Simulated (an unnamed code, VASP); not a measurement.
## BaTiO3 in VASP and in the unnamed code

```xyz
5
Lattice="4.1063 0.0000 0.0000 0.0000 4.1063 0.0000 0.0000 0.0000 3.8645" Properties=species:S:1:pos:R:3 pbc="T T T"
Ba    0.0000    0.0000    0.0000
O     2.0532    2.0532    0.0000
O     0.0000    2.0532    1.9323
O     2.0532    0.0000    1.9323
Ti    2.0532    2.0532    1.9323
```

Alike in both runs: task single point; functional PBEsol; k mesh 4 × 4 × 6; occupations gaussian, width 0.1 eV; no spin polarisation.

|  | VASP | unnamed code |
| --- | --- | --- |
| version | VASP 6.6.1 | unnamed code |
| potentials or method | VASP PAW PBE potentials, release 64 (Ba_sv, O, Ti_sv) | scalar-relativistic, plane waves, PAW |
| plane-wave cutoff (eV) | 600 | 420 |
| valence electrons in the cell | 40 | 40 |

VASP gave:

```
gap on the k mesh at the Fermi level (eV) : 1.53
least direct gap on the mesh (eV)         : 1.70
pressure (GPa)                            : -4.2
```

**Question.** What did the unnamed code give for the same quantities?

**Answer.** gap on the k mesh at the Fermi level (eV): 1.60; least direct gap on the mesh (eV): 1.73; pressure (GPa): -5.8.

VASP's potentials were made for PBE, not for PBEsol, and the unnamed code warns of the same on its side. With one functional, cell and mesh, what is left measures potentials, basis and numerics.

Neither program's run includes spin-orbit coupling.

Time and hardware:

|  | VASP | unnamed code |
| --- | --- | --- |
| wall time | not given | 0.41 s |
| run on | 1 core | 6 threads |
| processor | Intel Xeon 8259CL | AMD EPYC 9R45 (Zen 5) |
| launch command | `mpirun -np 1 vasp_std > vasp.out` | `dft run input.yaml --threads 6 --pin off --max-ram 17408MiB --backend cpu --events-out ev --progress --plain --runs-dir out` |

Each run was timed once on a host shared with other jobs, which can slow it. A time includes anything else that the run computed. The unnamed code was a development build. These times show the scale of the cost.
